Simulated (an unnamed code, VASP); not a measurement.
# Ag in VASP and in the unnamed code

The input INCAR:

```
SYSTEM = Ag
  PREC = Accurate
  ENCUT = 520
  EDIFF = 1E-6
  ISMEAR = -1
  SIGMA = 0.05
  LREAL = .False.
  LASPH = .True.
  NELM = 100
  ALGO = Fast
  ISIF = 2
  LWAVE = .False.
  LCHARG = .True.
  GGA = CA
  LELF = .True.
  LVHAR = .True.
  NBANDS = 24
```

File KPOINTS:

```
regular mesh
0
Gamma
  10 10 10
  0 0 0
```

POSCAR

```
Ag
1.0
    1.4531386801      0.8389700082      7.1072779285
   -1.4531386801      0.8389700082      7.1072779285
    0.0000000000     -1.6779400162      7.1072779285
Ag
3
Direct
    0.2222810000      0.2222810000      0.2222810000
    0.7777190000      0.7777190000      0.7777190000
    0.0000000000      0.0000000000      0.0000000000
```

Contents of input.yaml:

```yaml
crystal:
  lattice:
    - [1.4531386801, 0.8389700082, 7.1072779285]
    - [-1.4531386801, 0.8389700082, 7.1072779285]
    - [0.0, -1.6779400162, 7.1072779285]
  atoms:
    - { symbol: Ag, position: [0.222281, 0.222281, 0.222281] }
    - { symbol: Ag, position: [0.777719, 0.777719, 0.777719] }
    - { symbol: Ag, position: [0.0, 0.0, 0.0] }
hamiltonian:
  xc: lda
  pseudopotentials: { kind: paw }
kpoints:
  mp_grid: { grid: [10, 10, 10] }
scf:
  occupations: { method: fermi_dirac, width: 0.05 }
output:
  forces: true
  stress: true
  eigenvalues: true
  write_density: true
  write_potential: true
  elf: true
  volumetric_format: npy
```

Alike in both runs: task single point; functional LDA; k mesh 10 × 10 × 10; occupations fermi-dirac, width 0.05 eV; no spin polarisation.

|  | VASP | unnamed code |
| --- | --- | --- |
| version | VASP 6.6.1 | unnamed code |
| potentials or method | VASP PAW LDA potentials, release 64 (Ag) | unnamed-code PAW |
| plane-wave cutoff (eV) | 520 | 420 |
| valence electrons in the cell | 33 | 57 |

```tsv
	VASP	unnamed code	unnamed code less VASP
gap on the k mesh at the Fermi level (eV)	none	none	-
pressure (GPa)	-8.2	-8.4	-0.18
traceless stress, the component that is largest in VASP (GPa)	-0.38	-0.38	+0.004
```

LDA's correlation is that of Perdew and Zunger in VASP and of Perdew and Wang (1992) in the unnamed code. A gap of «none» marks a metal or a gap that the smearing closes. VASP's potentials hold 33 valence electrons a cell and the unnamed code's 57, so a difference there can come from the potentials and not from the codes.

Run times:

- unnamed code: 5 s of wall time on 2 threads of an AMD EPYC 7R13 (Zen 3), started by `dft run input.yaml --threads 2 --pin off --max-ram 5632MiB --backend cpu --events-out ev --progress --plain --runs-dir out`.

Each time is that of a single run on a host shared with other jobs, which can slow it. A run may also have computed things that aren't shown. The unnamed code was a development build. These times show the scale of the cost.
